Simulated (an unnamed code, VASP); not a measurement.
# ZnS in VASP and in the unnamed code

POSCAR

```
ZnS
1.0
   -3.8109987816      0.0000000000      0.0000000000
   -1.9054993908     -3.3004217586      0.0000000000
   -1.9053088408     -1.1000305722     12.4680000000
Zn S
4 4
Direct
    0.1154384583      0.1154384583      0.6537500000
    0.2820884583      0.2820884583      0.1537500000
    0.3654467917      0.3654467917      0.9037500000
    0.5320967917      0.5320967917      0.4037500000
    0.0512782083      0.0512782083      0.8462500000
    0.2179282083      0.2179282083      0.3462500000
    0.6345865417      0.6345865417      0.0962500000
    0.4679365417      0.4679365417      0.5962500000
```

Contents of INCAR.step1:

```
ALGO = Normal
EDIFF = 1E-4
ENCUT = 520
GGA = PE
ISMEAR = 0
LASPH = T
LCHARG = F
LREAL = F
LWAVE = T
NBANDS = 46
NELM = 100
PREC = Accurate
SIGMA = 0.05
```

INCAR.step2

```
ALGO = Normal
EDIFF = 1E-6
ENCUT = 520
ISIF = 2
ISMEAR = 0
ISTART = 1
LASPH = T
LCHARG = F
LMIXTAU = T
LREAL = F
LWAVE = F
METAGGA = R2SCAN
NBANDS = 46
NELM = 100
PREC = Accurate
SIGMA = 0.05
```

KPOINTS

```
k-points
0
Gamma
  7 7 2
```

Input for the unnamed code:

```yaml
crystal:
  lattice:
    - [-3.8109987816, 0.0, 0.0]
    - [-1.9054993908, -3.3004217586, 0.0]
    - [-1.9053088408, -1.1000305722, 12.468]
  atoms:
    - { symbol: Zn, position: [0.1154384583, 0.1154384583, 0.65375] }
    - { symbol: Zn, position: [0.2820884583, 0.2820884583, 0.15375] }
    - { symbol: Zn, position: [0.3654467917, 0.3654467917, 0.90375] }
    - { symbol: Zn, position: [0.5320967917, 0.5320967917, 0.40375] }
    - { symbol: S, position: [0.0512782083, 0.0512782083, 0.84625] }
    - { symbol: S, position: [0.2179282083, 0.2179282083, 0.34625] }
    - { symbol: S, position: [0.6345865417, 0.6345865417, 0.09625] }
    - { symbol: S, position: [0.4679365417, 0.4679365417, 0.59625] }
basis:
  ecutwfc: 500
kpoints:
  mp_grid: { grid: [7, 7, 2] }
hamiltonian:
  xc: r2scan
scf:
  occupations: { method: gaussian, width: 0.05 }
output:
  forces: true
  stress: true
  eigenvalues: true
```

Alike in both runs: task single point; functional r2SCAN; k mesh 7 × 7 × 2; occupations gaussian, width 0.05 eV; no spin polarisation.

|  | VASP | unnamed code |
| --- | --- | --- |
| version | VASP 6.6.1 | unnamed code |
| potentials or method | VASP PAW PBE potentials, release 64 (Zn, S) | scalar-relativistic, plane waves, PAW |
| plane-wave cutoff (eV) | 520 | 500 |
| valence electrons in the cell | 72 | 72 |

|  | VASP | unnamed code | unnamed code less VASP |
| --- | --- | --- | --- |
| gap on the k mesh at the Fermi level (eV) | 2.23 | 2.22 | -0.002 |
| least direct gap on the mesh (eV) | 2.23 | 2.23 | -0.002 |
| pressure (GPa) | -0.5 | -0.5 | -0.02 |
| traceless stress, the component that is largest in VASP (GPa) | -0.16 | -0.18 | -0.017 |
| rms of the force components (eV/Å) | 0.145 | 0.144 | -0.0018 |

VASP's potentials were made for PBE, not for r2SCAN. Atom by atom the forces differ by 0.005 eV/Å (rms over components).

Run times:

- unnamed code: 25 s of wall time on 2 threads of an Intel Xeon Platinum 8259CL (Skylake/Cascade Lake), started by `dft run input.yaml --threads 2 --pin off --max-ram 5120MiB --backend cpu --events-out ev --progress --plain --runs-dir out`.

Each time is that of a single run on a host shared with other jobs, which can slow it. A run may also have computed things that aren't shown. The unnamed code was a development build.
